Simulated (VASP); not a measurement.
# GaN (P6_3mc) in VASP: further runs

The runs below take GaN through single point, with LDA.

All numbers are computed with VASP 6.6.1; they aren't measurements. Logs are shortened: lines on timing, memory, paths and dates and some standing lists are left out, and cuts for length are marked.

## 1. The cell of the first run

Symmetry: P6_3mc, No. 186, hexagonal system. The conventional cell has a = 3.180 Å, b = 3.180 Å, c = 5.166 Å, α = 90.00°, β = 90.00°, γ = 120.00°. Within 2.6 Å of Ga (site symmetry 3m) lie 4 N at 1.94 to 1.95 Å. Within 2.6 Å of N (site symmetry 3m) lie 4 Ga at 1.94 to 1.95 Å.

## 2. Single point, LDA

INCAR reads:

```
ALGO     = Normal         # electronic algorithm
EDIFF    = 1E-6           # SCF threshold, eV
ENCUT    = 600            # plane-wave cutoff, eV
GGA_COMPAT= F            
ISIF     = 2              # what is computed and relaxed
ISMEAR   = 0              # smearing method
LASPH    = T              # aspherical terms in the spheres
LCHARG   = F              # write CHGCAR
LREAL    = F              # projectors in reciprocal space
LWAVE    = F              # write WAVECAR
NBANDS   = 26             # bands
NELM     = 120            # most SCF steps
PREC     = Accurate       # precision mode
SIGMA    = 0.01           # smearing width, eV
```

KPOINTS reads:

```
k-points
0
Gamma
  7 7 4
```

POSCAR reads:

```
GaN
1.0
    3.1800000000      0.0000000000      0.0000000000
   -1.5900000000      2.7539600000      0.0000000000
    0.0000000000      0.0000000000      5.1660000000
Ga N
2 2
Direct
    0.3333333333      0.6666666667      0.0000000000
    0.6666666667      0.3333333333      0.5000000000
    0.3333333333      0.6666666667      0.3750000000
    0.6666666667      0.3333333333      0.8750000000
```

Potentials or basis: VASP PAW LDA potentials, release 64 (Ga_d, N).

On the command line:

```bash
cat potpaw_LDA.64/Ga_d/POTCAR potpaw_LDA.64/N/POTCAR > POTCAR
mpirun -np 1 vasp_std > vasp.out
```

OUTCAR:

```text
EDIFF = 1E-6
   ENCUT = 600
   ISIF = 2
   ISMEAR = 0
   LASPH = T
   LREAL = F
   NELM = 120
   PREC = Accurate

 ion  position               nearest neighbor table
   1  0.333  0.667  0.000-   3 1.94   4 1.95   4 1.95   4 1.95
   2  0.667  0.333  0.500-   4 1.94   3 1.95   3 1.95   3 1.95
   3  0.333  0.667  0.375-   1 1.94   2 1.95   2 1.95   2 1.95
   4  0.667  0.333  0.875-   2 1.94   1 1.95   1 1.95   1 1.95

  LATTYP: Found a hexagonal cell.
 ALAT       =     3.1800000000
 C/A-ratio  =     1.6245283019

  Lattice vectors:

 A1 = (   3.1800000000,   0.0000000000,   0.0000000000)
 A2 = (  -1.5900000000,   2.7539600000,   0.0000000000)
 A3 = (   0.0000000000,   0.0000000000,   5.1660000000)

Analysis of symmetry for initial positions (statically):
=====================================================================
 Subroutine PRICEL returns:
 Original cell was already a primitive cell.

 Routine SETGRP: Setting up the symmetry group for a
 hexagonal supercell.

 Subroutine GETGRP returns: Found 12 space group operations
 (whereof  6 operations were pure point group operations)
 out of a pool of 24 trial point group operations.

The static configuration has the point symmetry C_3v.
 The point group associated with its full space group is C_6v.

Analysis of symmetry for dynamics (positions and initial velocities):
=====================================================================
 Subroutine PRICEL returns:
 Original cell was already a primitive cell.

 Routine SETGRP: Setting up the symmetry group for a
 hexagonal supercell.

 Subroutine GETGRP returns: Found 12 space group operations
 (whereof  6 operations were pure point group operations)
 out of a pool of 24 trial point group operations.

The dynamic configuration has the point symmetry C_3v.
 The point group associated with its full space group is C_6v.

 Subroutine INISYM returns: Found 12 space group operations
 (whereof  6 operations are pure point group operations),
 and found     1 'primitive' translations

----------------------------------------------------------------------------------------

                                     Primitive cell

  volume of cell :      45.2417

  direct lattice vectors                    reciprocal lattice vectors
     3.180000000  0.000000000  0.000000000     0.314465409  0.181556740  0.000000000
    -1.590000000  2.753960000  0.000000000     0.000000000  0.363113480  0.000000000
     0.000000000  0.000000000  5.166000000     0.000000000  0.000000000  0.193573364

  length of vectors
     3.180000000  3.179999321  5.166000000     0.363113403  0.363113480  0.193573364

  position of ions in fractional coordinates (direct lattice)
     0.333333333  0.666666667  0.000000000
     0.666666667  0.333333333  0.500000000
     0.333333333  0.666666667  0.375000000
     0.666666667  0.333333333  0.875000000

  ion indices of the primitive-cell ions
   primitive index   ion index
                 1           1
                 2           2
                 3           3
                 4           4

----------------------------------------------------------------------------------------

 KPOINTS: k-points

Automatic generation of k-mesh.
 Grid dimensions read from file:
 generate k-points for:    7    7    4

 Generating k-lattice:

  Cartesian coordinates                     Fractional coordinates (reciprocal lattice)
     0.044923630  0.025936677  0.000000000     0.142857143  0.000000000  0.000000000
     0.000000000  0.051873354  0.000000000     0.000000000  0.142857143  0.000000000
     0.000000000  0.000000000  0.048393341     0.000000000  0.000000000  0.250000000

  Length of vectors
     0.051873343  0.051873354  0.048393341

  Shift w.r.t. Gamma in fractional coordinates (k-lattice)
     0.000000000  0.000000000  0.000000000

 Subroutine IBZKPT returns following result:
 ===========================================

 Found     24 irreducible k-points:

 Following reciprocal coordinates:
            Coordinates               Weight
  0.000000  0.000000  0.000000      1.000000
  0.142857  0.000000  0.000000      6.000000
  0.285714  0.000000  0.000000      6.000000
  0.428571 -0.000000  0.000000      6.000000
  0.142857  0.142857  0.000000      6.000000
  0.285714  0.142857  0.000000     12.000000
[... 16 lines left out ...]
  0.428571  0.142857  0.500000      6.000000
  0.285714  0.285714  0.500000      6.000000
   k-points           NKPTS =     24   k-points in BZ     NKDIM =     24   number of bands    NBANDS=     26
   number of dos      NEDOS =    301   number of ions     NIONS =      4
   total plane-waves  NPLWV =  32928
   dimension x,y,z NGX =    28 NGY =   28 NGZ =   42
   dimension x,y,z NGXF=    56 NGYF=   56 NGZF=   84
   ions per type =               2   2
   NGX,Y,Z   is equivalent  to a cutoff of  14.64, 14.64, 13.52 a.u.
   NGXF,Y,Z  is equivalent  to a cutoff of  29.28, 29.28, 27.03 a.u.
 SYSTEM =  unknown system
   PREC   = accura    normal or accurate (medium, high low for compatibility)
   ISTART =      0    job   : 0-new  1-cont  2-samecut
   ICHARG =      2    charge: 1-file 2-atom 10-const
   ISPIN  =      1    spin polarized calculation?
   LNONCOLLINEAR =      F non collinear calculations
   LSORBIT =      F    spin-orbit coupling
   LASPH  =      T    aspherical Exc in radial PAW
   ENCUT  =  600.0 eV  44.10 Ry    6.64 a.u.   6.35  6.35 10.32*2*pi/ulx,y,z
   NELM   =    120;   NELMIN=  2; NELMDL= -5     # of ELM steps
   EDIFF  = 0.1E-05   stopping-criterion for ELM
   LREAL  =      F    real-space projection
   EDIFFG = 0.1E-04   stopping-criterion for IOM
   NSW    =      0    number of steps for IOM
   IBRION =     -1    ionic relax: 0-MD 1-quasi-New 2-CG
   NFREE  =      0    steps in history (QN), initial steepest desc. (CG)
   ISIF   =      2    stress and relaxation
   ISYM   =      2    0-nonsym 1-usesym 2-fastsym
   POTIM  = 0.5000    time-step for ionic-motion
   TEBEG  =    0.0;   TEEND  =   0.0 temperature during run
   PSTRESS=    0.0 pullay stress
   NELECT =      36.0000    total number of electrons
   NUPDOWN=      -1.0000    fix difference up-down
   EMIN   =  10.00;   EMAX   =-10.00  energy-range for DOS
   EFERMI =   0.00;   METHOD = LEGACY
   ISMEAR =     0;   SIGMA  =   0.01  broadening in eV -4-tet -1-fermi 0-gaus
   EFERMI_NEDOS =   21; number of points for ismear=-14 and -15
   IALGO  =     38    algorithm
   IMIX   =      4    mixing-type and parameters
     AMIX     =   0.40;   BMIX     =  1.00
     AMIX_MAG =   1.60;   BMIX_MAG =  1.00
  volume/ion in A,a.u.               =      11.31        76.33
  Fermi-wavevector in a.u.,A,eV,Ry     =   1.517036  2.866783 31.312433  2.301399
  Thomas-Fermi vector in A             =   2.626346
   LORBIT       =      0    0 simple, 1 ext, 2 COOP (PROOUT), +10 PAW based schemes
   GGA     = CA    functional components
   LHFCALC =     F    Hartree Fock is set to
   AEXX    =    0.0000 exact exchange contribution
   IVDW    =     0    specifies the selected vdW correction
   LEPSILON=     F    determine dielectric tensor
   LRPA    =     F    only Hartree local field effects (RPA)
 non-spin polarized calculation
 Gauss-broadening in eV      SIGMA  =   0.01
  energy-cutoff  :      600.00
  volume of cell :       45.24
 maximum number of plane-waves:      1536
 NGX is ok and might be reduce to    28

 number of electron      35.9999992 magnetization

 Free energy of the ion-electron system (eV)
  ---------------------------------------------------
  ext. energy  EPLUGINS =         0.00000000
  ---------------------------------------------------
  free energy    TOTEN  =       -27.90011453 eV

  energy without entropy =      -27.90011453  energy(sigma->0) =      -27.90011453

 E-fermi :   5.3026     XC(G=0): -12.1738

 val. band max:        5.1839902023   @ k =   0.0000   0.0000   0.0000
 cond. band min:       7.1720125730   @ k =   0.0000   0.0000   0.0000
 fundamental gap:      1.9880223706
 Fermi energy:         5.3025716899

 k-point     1 :       0.0000    0.0000    0.0000
  band No.  band energies     occupation
      1     -10.7574      2.00000
      2      -9.8519      2.00000
      3      -8.3878      2.00000
      4      -8.3657      2.00000
      5      -8.3657      2.00000
      6      -8.3018      2.00000
[... 18 lines left out ...]
     25      16.7749      0.00000
     26      16.7749      0.00000

 k-point     2 :       0.1429    0.0000    0.0000
  band No.  band energies     occupation
      1     -10.5603      2.00000
      2      -9.8084      2.00000
      3      -8.3618      2.00000
      4      -8.3387      2.00000
      5      -8.3051      2.00000
      6      -8.2724      2.00000
[... 18 lines left out ...]
     25      16.4007      0.00000
     26      17.1731      0.00000

 k-point     3 :       0.2857    0.0000    0.0000
  band No.  band energies     occupation
      1     -10.1479      2.00000
      2      -9.7388      2.00000
      3      -8.3204      2.00000
      4      -8.3004      2.00000
      5      -8.2305      2.00000
      6      -8.1753      2.00000
[... 18 lines left out ...]
     25      16.5230      0.00000
     26      18.0181      0.00000

 k-point     4 :       0.4286   -0.0000    0.0000
  band No.  band energies     occupation
      1      -9.8961      2.00000
      2      -9.7075      2.00000
      3      -8.3169      2.00000
      4      -8.2937      2.00000
      5      -8.2031      2.00000
      6      -8.1498      2.00000
[... 18 lines left out ...]
     25      17.3170      0.00000
     26      18.4134      0.00000
[... 496 lines left out ...]
      1      -9.7589      2.00000
      2      -9.7589      2.00000
      3      -8.2887      2.00000
      4      -8.2887      2.00000
      5      -8.2191      2.00000
      6      -8.2191      2.00000
[... 18 lines left out ...]
     25      17.1787      0.00000
     26      17.1787      0.00000

 k-point    23 :       0.4286    0.1429    0.5000
  band No.  band energies     occupation
      1      -9.7164      2.00000
      2      -9.7164      2.00000
      3      -8.2972      2.00000
      4      -8.2972      2.00000
      5      -8.2064      2.00000
      6      -8.2064      2.00000
[... 18 lines left out ...]
     25      17.5825      0.00000
     26      17.5825      0.00000

 k-point    24 :       0.2857    0.2857    0.5000
  band No.  band energies     occupation
      1      -9.7017      2.00000
      2      -9.7017      2.00000
      3      -8.2593      2.00000
      4      -8.2593      2.00000
      5      -8.2227      2.00000
      6      -8.2227      2.00000
[... 18 lines left out ...]
     25      18.1578      0.00000
     26      18.1578      0.00000

------------------------ aborting loop because EDIFF is reached ----------------------------------------

  FORCE on cell =-STRESS in cart. coord.  units (eV):
  Direction    XX          YY          ZZ          XY          YZ          ZX
  --------------------------------------------------------------------------------------
  -------------------------------------------------------------------------------------
  Total       -1.2015643     -1.2015636     -0.5955632      0.0000000      0.0000000      0.0000000
  in kB      -42.5518497    -42.5518254    -21.0911026      0.0000000      0.0000000      0.0000000
  external PRESSURE =     -35.3982592 kB  Pullay stress =       0.0000000 kB

 VOLUME and BASIS-vectors are now :
 -----------------------------------------------------------------------------
  energy-cutoff  :      600.00
  volume of cell :       45.24
      direct lattice vectors                 reciprocal lattice vectors
     3.180000000  0.000000000  0.000000000     0.314465409  0.181556740  0.000000000
    -1.590000000  2.753960000  0.000000000     0.000000000  0.363113480  0.000000000
     0.000000000  0.000000000  5.166000000     0.000000000  0.000000000  0.193573364

 POSITION                                       TOTAL-FORCE (eV/Angst)
 -----------------------------------------------------------------------------------
     -0.00000      1.83597      0.00000        -0.000000      0.000000     -0.127770
      1.59000      0.91799      2.58300         0.000000      0.000000     -0.127770
     -0.00000      1.83597      1.93725         0.000000     -0.000000      0.127770
      1.59000      0.91799      4.52025         0.000000     -0.000000      0.127770
 -----------------------------------------------------------------------------------
    total drift:                               -0.000000     -0.000000      0.000258

  FREE ENERGIE OF THE ION-ELECTRON SYSTEM (eV)
  ---------------------------------------------------
  free  energy   TOTEN  =       -27.9001145317 eV

  energy  without entropy=      -27.9001145317  energy(sigma->0) =      -27.90011453
```

It took 66 s on 1 thread of Intel Xeon 8259CL, shared host; peak memory 0.17 GiB.

Results:

```yaml
Free_energy: -27.9001 eV
Pressure: -3.5 GPa
Largest_force: 0.128 eV/Å
Band_gap_on_the_k_mesh: 1.99 eV
```

Forces in eV/Å, atoms in the order of the input:
```
Ga   0.000  0.000 -0.128
Ga   0.000  0.000 -0.128
N    0.000  0.000  0.128
N    0.000  0.000  0.128
```

Caveat: the cell stands under tension.

## 3. Single point, LDA

INCAR reads:

```
SYSTEM = GaN
PREC = Accurate ; ENCUT = 600
EDIFF = 1E-6 ; ISMEAR = 0
SIGMA = 0.01 ; LREAL = .FALSE.
LASPH = .TRUE. ; NELM = 120
ALGO = Normal ; ISIF = 2
LWAVE = .FALSE. ; LCHARG = .FALSE.
NBANDS = 26 ; GGA_COMPAT = .FALSE.
```

KPOINTS reads:

```
regular mesh
0
G
  7 7 4
  0 0 0
```

POSCAR is that of step 2.

Potentials or basis: VASP PAW LDA potentials, release 64 (Ga_d, N).

On the command line:

```bash
cat potpaw_LDA.64/Ga_d/POTCAR potpaw_LDA.64/N/POTCAR > POTCAR
mpirun -np 1 vasp_std > vasp.out
```

Wall time 65 s (1 thread of Intel Xeon 8259CL, shared host); peak memory 0.17 GiB.

Results (log left out):

```
Free energy            : -27.9001 eV
Pressure               : -3.5 GPa
Largest force          : 0.128 eV/Å
Band gap on the k mesh : 1.99 eV
```

Forces in eV/Å, atoms in the order of the input:
```
Ga   0.000  0.000 -0.128
Ga   0.000  0.000 -0.128
N    0.000  0.000  0.128
N    0.000  0.000  0.128
```

Stress tensor (GPa, compression positive):
```
-4.26  0.00  0.00
 0.00 -4.26  0.00
 0.00  0.00 -2.11
```

Levels at points of the mesh, in eV from the valence-band top:
```csv
k point,band 14,band 15,band 16,band 17,band 18,band 19,band 20,band 21,band 22,band 23
"(0.00, 0.00, 0.00)",-1.08,-1.08,-0.06,0.00,0.00,1.99,4.20,9.10,9.73,9.73
"(0.00, 0.00, 0.50)",-3.88,-0.55,-0.55,-0.55,-0.55,4.24,4.24,8.37,8.37,10.27
```

Caveat: the cell stands under tension. LDA gaps usually lie below the measured ones, often by a third to a half.
